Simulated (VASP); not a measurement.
# Si2Mo (P6_222) in VASP: single point with r2SCAN

Aim: the single point of Si2Mo with r2SCAN.

Program: VASP 6.6.1. These are calculated values, not measurements. Logs are shortened: lines on timing, memory, paths and dates and some standing lists are left out, and cuts for length are marked.

### 1 The cell of the first run

The structure is hexagonal, space group P6_222 (No. 180). Conventional cell: a = 4.721 Å, b = 4.721 Å, c = 6.577 Å, α = 90.00°, β = 90.00°, γ = 120.00°. Si (site symmetry 2) has 9 Si at 2.57 to 3.25 Å and 5 Mo at 2.59 to 2.75 Å within 3.4 Å. Within 3.4 Å of Mo (site symmetry 222) lie 10 Si at 2.59 to 2.75 Å and 4 Mo at 3.22 Å.

### 2 Single point, r2SCAN (strain +0.030 along x and y, +0.000 along z)

Contents of POSCAR:

```
Si2Mo
1.0
    4.7214962421      0.0000000000      0.0000000000
   -2.3607481211      4.0889356895      0.0000000000
    0.0000000000      0.0000000000      6.5768413691
Si Mo
6 3
Direct
    0.1638603720      0.8361396280      0.8333333333
    0.3277207440      0.1638603720      0.1666666667
    0.8361396280      0.6722792560      0.5000000000
    0.8361396280      0.1638603720      0.8333333333
    0.6722792560      0.8361396280      0.1666666667
    0.1638603720      0.3277207440      0.5000000000
    0.5000000000      0.0000000000      0.5000000000
    0.0000000000      0.5000000000      0.1666666667
    0.5000000000      0.5000000000      0.8333333333
```

Contents of INCAR.step1:

```
  PREC = Accurate
  ENCUT = 520
  ISMEAR = 0
  SIGMA = 0.03
  LREAL = False
  LASPH = True
  NELM = 80
  NBANDS = 43
  GGA = PE
  ALGO = Normal
  EDIFF = 1E-4
  LWAVE = True
  LCHARG = False
```

Contents of INCAR.step2:

```
  PREC = Accurate
  ENCUT = 520
  EDIFF = 1E-7
  ISMEAR = 0
  SIGMA = 0.03
  LREAL = False
  LASPH = True
  NELM = 80
  ALGO = Normal
  ISIF = 2
  LWAVE = False
  LCHARG = True
  METAGGA = R2SCAN
  LMIXTAU = True
  LELF = True
  LVHAR = True
  NBANDS = 43
  ISTART = 1
```

Contents of KPOINTS:

```
Automatic mesh
0
Gamma
  12 12 6
```

Potentials or basis: VASP PAW PBE potentials, release 64 (Si, Mo_sv).

On the command line:

```bash
$ cat potpaw_PBE.64/Si/POTCAR potpaw_PBE.64/Mo_sv/POTCAR > POTCAR
$ cp INCAR.step1 INCAR
$ mpirun -np 1 vasp_std > vasp.out
$ cp INCAR.step2 INCAR
$ mpirun -np 1 vasp_std > vasp.out
```

OUTCAR:

```text
PREC = Accurate
   ENCUT = 520
   EDIFF = 1E-7
   ISMEAR = 0
   LREAL = False
   LASPH = True
   NELM = 80
   ISIF = 2
   METAGGA = R2SCAN
   ISTART = 1

 ion  position               nearest neighbor table
   1  0.164  0.836  0.833-   3 2.57   2 2.57   7 2.59   8 2.59   4 2.68   9 2.71   9 2.71   9 2.75
                             4 2.75   4 2.75
   2  0.328  0.164  0.167-   6 2.57   1 2.57   7 2.59   9 2.59   5 2.68   8 2.71   8 2.71   8 2.75
                             5 2.75   5 2.75
   3  0.836  0.672  0.500-   1 2.57   5 2.57   9 2.59   8 2.59   6 2.68   7 2.71   7 2.71   7 2.75
                             6 2.75   6 2.75
   4  0.836  0.164  0.833-   6 2.57   5 2.57   7 2.59   8 2.59   1 2.68   9 2.71   9 2.71   9 2.75
                             1 2.75   1 2.75
   5  0.672  0.836  0.167-   3 2.57   4 2.57   7 2.59   9 2.59   2 2.68   8 2.71   8 2.71   8 2.75
                             2 2.75   2 2.75
   6  0.164  0.328  0.500-   4 2.57   2 2.57   9 2.59   8 2.59   3 2.68   7 2.71   7 2.71   7 2.75
                             3 2.75   3 2.75
   7  0.500  0.000  0.500-   1 2.59   4 2.59   2 2.59   5 2.59   6 2.71   3 2.71   6 2.71   3 2.71
                             6 2.75   3 2.75   8 3.22   8 3.22   9 3.22   9 3.22
   8  0.000  0.500  0.167-   3 2.59   6 2.59   4 2.59   1 2.59   2 2.71   5 2.71   2 2.71   5 2.71
                             5 2.75   2 2.75   7 3.22   7 3.22   9 3.22   9 3.22
   9  0.500  0.500  0.833-   3 2.59   6 2.59   5 2.59   2 2.59   4 2.71   1 2.71   1 2.71   4 2.71
                             1 2.75   4 2.75   7 3.22   7 3.22   8 3.22   8 3.22

  LATTYP: Found a hexagonal cell.
 ALAT       =     4.7214962421
 C/A-ratio  =     1.3929570272

  Lattice vectors:

 A1 = (   4.7214962421,   0.0000000000,   0.0000000000)
 A2 = (  -2.3607481211,   4.0889356895,   0.0000000000)
 A3 = (   0.0000000000,   0.0000000000,   6.5768413691)

Analysis of symmetry for initial positions (statically):
=====================================================================
 Subroutine PRICEL returns:
 Original cell was already a primitive cell.

 Routine SETGRP: Setting up the symmetry group for a
 hexagonal supercell.

 Subroutine GETGRP returns: Found 12 space group operations
 (whereof  4 operations were pure point group operations)
 out of a pool of 24 trial point group operations.

The static configuration has the point symmetry D_2 .
 The point group associated with its full space group is D_6 .

Analysis of symmetry for dynamics (positions and initial velocities):
=====================================================================
 Subroutine PRICEL returns:
 Original cell was already a primitive cell.

 Routine SETGRP: Setting up the symmetry group for a
 hexagonal supercell.

 Subroutine GETGRP returns: Found 12 space group operations
 (whereof  4 operations were pure point group operations)
 out of a pool of 24 trial point group operations.

The dynamic configuration has the point symmetry D_2 .
 The point group associated with its full space group is D_6 .

 Subroutine INISYM returns: Found 12 space group operations
 (whereof  4 operations are pure point group operations),
 and found     1 'primitive' translations

----------------------------------------------------------------------------------------

                                     Primitive cell

  volume of cell :     126.9718

  direct lattice vectors                    reciprocal lattice vectors
     4.721496242  0.000000000  0.000000000     0.211797267  0.122281209  0.000000000
    -2.360748121  4.088935690  0.000000000     0.000000000  0.244562418  0.000000000
     0.000000000  0.000000000  6.576841369     0.000000000  0.000000000  0.152048673

  length of vectors
     4.721496242  4.721496242  6.576841369     0.244562418  0.244562418  0.152048673

  position of ions in fractional coordinates (direct lattice)
     0.163860372  0.836139628  0.833333333
     0.327720744  0.163860372  0.166666667
     0.836139628  0.672279256  0.500000000
     0.836139628  0.163860372  0.833333333
     0.672279256  0.836139628  0.166666667
     0.163860372  0.327720744  0.500000000
     0.500000000  0.000000000  0.500000000
     0.000000000  0.500000000  0.166666667
     0.500000000  0.500000000  0.833333333

  ion indices of the primitive-cell ions
   primitive index   ion index
                 1           1
                 2           2
                 3           3
                 4           4
                 5           5
                 6           6
                 7           7
                 8           8
                 9           9

----------------------------------------------------------------------------------------

 KPOINTS: Automatic mesh

Automatic generation of k-mesh.
 Grid dimensions read from file:
 generate k-points for:   12   12    6

 Generating k-lattice:

  Cartesian coordinates                     Fractional coordinates (reciprocal lattice)
     0.017649772  0.010190101  0.000000000     0.083333333 -0.000000000  0.000000000
     0.000000000  0.020380202  0.000000000     0.000000000  0.083333333  0.000000000
     0.000000000  0.000000000  0.025341445     0.000000000  0.000000000  0.166666667

  Length of vectors
     0.020380202  0.020380202  0.025341445

  Shift w.r.t. Gamma in fractional coordinates (k-lattice)
     0.000000000  0.000000000  0.000000000

 Subroutine IBZKPT returns following result:
 ===========================================

 Found     76 irreducible k-points:

 Following reciprocal coordinates:
            Coordinates               Weight
  0.000000  0.000000  0.000000      1.000000
  0.083333 -0.000000  0.000000      6.000000
  0.166667  0.000000  0.000000      6.000000
  0.250000 -0.000000  0.000000      6.000000
  0.333333 -0.000000  0.000000      6.000000
  0.416667 -0.000000  0.000000      6.000000
[... 16 lines left out ...]
  0.250000 -0.000000  0.166667     12.000000
  0.333333 -0.000000  0.166667     12.000000
 [... further k-points ...]
   k-points           NKPTS =     76   k-points in BZ     NKDIM =     76   number of bands    NBANDS=     43
   number of dos      NEDOS =    301   number of ions     NIONS =      9
   total plane-waves  NPLWV =  64800
   dimension x,y,z NGX =    36 NGY =   36 NGZ =   50
   dimension x,y,z NGXF=    72 NGYF=   72 NGZF=  100
   ions per type =               6   3
   NGX,Y,Z   is equivalent  to a cutoff of  12.68, 12.68, 12.64 a.u.
   NGXF,Y,Z  is equivalent  to a cutoff of  25.35, 25.35, 25.28 a.u.
 SYSTEM =  unknown system
   PREC   = accura    normal or accurate (medium, high low for compatibility)
   ISTART =      1    job   : 0-new  1-cont  2-samecut
   ICHARG =      0    charge: 1-file 2-atom 10-const
   ISPIN  =      1    spin polarized calculation?
   LNONCOLLINEAR =      F non collinear calculations
   LSORBIT =      F    spin-orbit coupling
   LASPH  =      T    aspherical Exc in radial PAW
   ENCUT  =  520.0 eV  38.22 Ry    6.18 a.u.   8.78  8.78 12.23*2*pi/ulx,y,z
   NELM   =     80;   NELMIN=  2; NELMDL=  0     # of ELM steps
   EDIFF  = 0.1E-06   stopping-criterion for ELM
   LREAL  =      F    real-space projection
   EDIFFG = 0.1E-05   stopping-criterion for IOM
   NSW    =      0    number of steps for IOM
   IBRION =     -1    ionic relax: 0-MD 1-quasi-New 2-CG
   NFREE  =      0    steps in history (QN), initial steepest desc. (CG)
   ISIF   =      2    stress and relaxation
   ISYM   =      2    0-nonsym 1-usesym 2-fastsym
   POTIM  = 0.5000    time-step for ionic-motion
   TEBEG  =    0.0;   TEEND  =   0.0 temperature during run
   PSTRESS=    0.0 pullay stress
   NELECT =      66.0000    total number of electrons
   NUPDOWN=      -1.0000    fix difference up-down
   EMIN   =  10.00;   EMAX   =-10.00  energy-range for DOS
   EFERMI =   0.00;   METHOD = LEGACY
   ISMEAR =     0;   SIGMA  =   0.03  broadening in eV -4-tet -1-fermi 0-gaus
   EFERMI_NEDOS =   21; number of points for ismear=-14 and -15
   IALGO  =     38    algorithm
   IMIX   =      4    mixing-type and parameters
     AMIX     =   0.40;   BMIX     =  1.00
     AMIX_MAG =   1.60;   BMIX_MAG =  1.00
  volume/ion in A,a.u.               =      14.11        95.21
  Fermi-wavevector in a.u.,A,eV,Ry     =   1.316296  2.487440 23.573949  1.732636
  Thomas-Fermi vector in A             =   2.446418
   LORBIT       =      0    0 simple, 1 ext, 2 COOP (PROOUT), +10 PAW based schemes
   METAGGA = R2SCAN    functional components
   LHFCALC =     F    Hartree Fock is set to
   AEXX    =    0.0000 exact exchange contribution
   IVDW    =     0    specifies the selected vdW correction
   LEPSILON=     F    determine dielectric tensor
   LRPA    =     F    only Hartree local field effects (RPA)
 non-spin polarized calculation
 Gauss-broadening in eV      SIGMA  =   0.03
  energy-cutoff  :      520.00
  volume of cell :      126.97
 maximum number of plane-waves:      3444
 NGX is ok and might be reduce to    36

 number of electron      66.0000003 magnetization

 Free energy of the ion-electron system (eV)
  ---------------------------------------------------
  ext. energy  EPLUGINS =         0.00000000
  ---------------------------------------------------
  free energy    TOTEN  =      -134.47682989 eV

  energy without entropy =     -134.47682979  energy(sigma->0) =     -134.47682984

 E-fermi :  12.1601     XC(G=0): -13.1146

 val. band max:       12.0804151584   @ k =   0.5000  -0.0000   0.5000
 cond. band min:      12.2396965391   @ k =   0.5000  -0.0000   0.0000
 fundamental gap:      0.1592813808
 Fermi energy:        12.1600558930

 k-point     1 :       0.0000    0.0000    0.0000
  band No.  band energies     occupation
      1     -51.0742      2.00000
      2     -51.0469      2.00000
      3     -51.0469      2.00000
      4     -24.5639      2.00000
      5     -24.5639      2.00000
      6     -24.5586      2.00000
[... 35 lines left out ...]
     42      15.0830      0.00000
     43      15.6255      0.00000

 k-point     2 :       0.0833   -0.0000    0.0000
  band No.  band energies     occupation
      1     -51.0738      2.00000
      2     -51.0473      2.00000
      3     -51.0469      2.00000
      4     -24.5711      2.00000
      5     -24.5664      2.00000
      6     -24.5635      2.00000
[... 35 lines left out ...]
     42      15.1631      0.00000
     43      15.5622      0.00000

 k-point     3 :       0.1667    0.0000    0.0000
  band No.  band energies     occupation
      1     -51.0725      2.00000
      2     -51.0484      2.00000
      3     -51.0469      2.00000
      4     -24.5833      2.00000
      5     -24.5723      2.00000
      6     -24.5648      2.00000
[... 35 lines left out ...]
     42      15.2536      0.00000
     43      15.8062      0.00000

 k-point     4 :       0.2500   -0.0000    0.0000
  band No.  band energies     occupation
      1     -51.0706      2.00000
      2     -51.0503      2.00000
      3     -51.0469      2.00000
      4     -24.5935      2.00000
      5     -24.5790      2.00000
      6     -24.5666      2.00000
[... 863 lines left out ...]
     42      15.4195      0.00000
     43      15.5657      0.00000

 k-point    23 :       0.2500   -0.0000    0.1667
  band No.  band energies     occupation
      1     -51.0698      2.00000
      2     -51.0535      2.00000
      3     -51.0444      2.00000
      4     -24.5933      2.00000
      5     -24.5845      2.00000
      6     -24.5643      2.00000
[... 35 lines left out ...]
     42      15.5303      0.00000
     43      15.6622      0.00000

 k-point    24 :       0.3333   -0.0000    0.1667
  band No.  band energies     occupation
      1     -51.0677      2.00000
      2     -51.0543      2.00000
      3     -51.0457      2.00000
      4     -24.5985      2.00000
      5     -24.5912      2.00000
      6     -24.5660      2.00000
[... 35 lines left out ...]
     42      15.3561      0.00000
     43      15.8794      0.00000

 [... further k-points ...]

------------------------ aborting loop because EDIFF is reached ----------------------------------------

  FORCE on cell =-STRESS in cart. coord.  units (eV):
  Direction    XX          YY          ZZ          XY          YZ          ZX
  --------------------------------------------------------------------------------------
  -------------------------------------------------------------------------------------
  Total       -9.9796280     -9.9796280     -5.2171683      0.0000000      0.0000000      0.0000000
  in kB     -125.9266464   -125.9266464    -65.8321645      0.0000000      0.0000000      0.0000000
  external PRESSURE =    -105.8951525 kB  Pullay stress =       0.0000000 kB

 VOLUME and BASIS-vectors are now :
 -----------------------------------------------------------------------------
  energy-cutoff  :      520.00
  volume of cell :      126.97
      direct lattice vectors                 reciprocal lattice vectors
     4.721496242  0.000000000  0.000000000     0.211797267  0.122281209  0.000000000
    -2.360748121  4.088935690  0.000000000     0.000000000  0.244562418  0.000000000
     0.000000000  0.000000000  6.576841369     0.000000000  0.000000000  0.152048673

 POSITION                                       TOTAL-FORCE (eV/Angst)
 -----------------------------------------------------------------------------------
     -1.20025      3.41892      5.48070        -0.019120      0.011039     -0.000000
      1.16050      0.67001      1.09614        -0.019120     -0.011039     -0.000000
      2.36075      2.74891      3.28842        -0.000000      0.022078     -0.000000
      3.56100      0.67001      5.48070         0.019120     -0.011039     -0.000000
      1.20025      3.41892      1.09614         0.019120      0.011039      0.000000
     -0.00000      1.34003      3.28842         0.000000     -0.022078     -0.000000
      2.36075      0.00000      3.28842         0.000000     -0.000000     -0.000000
     -1.18037      2.04447      1.09614         0.000000     -0.000000      0.000000
      1.18037      2.04447      5.48070         0.000000     -0.000000     -0.000000
 -----------------------------------------------------------------------------------
    total drift:                               -0.000000      0.000000      0.000001

  FREE ENERGIE OF THE ION-ELECTRON SYSTEM (eV)
  ---------------------------------------------------
  free  energy   TOTEN  =      -134.4768298891 eV

  energy  without entropy=     -134.4768297868  energy(sigma->0) =     -134.47682984
```

It took 12 min on 1 thread of Intel Xeon 6975P-C (Granite Rapids), shared host; peak memory 0.47 GiB.

What came out:

```
Free energy            : -134.4768 eV
Pressure               : -10.6 GPa
Largest force          : 0.022 eV/Å
Band gap on the k mesh : 0.16 eV (least direct gap 0.53 eV)
```

Forces on the atoms (eV/Å):
```
Si  -0.019  0.011  0.000
Si  -0.019 -0.011  0.000
Si   0.000  0.022  0.000
Si   0.019 -0.011  0.000
Si   0.019  0.011  0.000
Si   0.000 -0.022  0.000
Mo   0.000  0.000  0.000
Mo   0.000  0.000  0.000
Mo   0.000  0.000  0.000
```

Caveat: the cell differs from its parent crystal (strain +0.030 along x and y, +0.000 along z); the stress differs along the axes, from -13 to -7 GPa; the PAW data sets were made with another functional, which shifts forces and pressure a little.
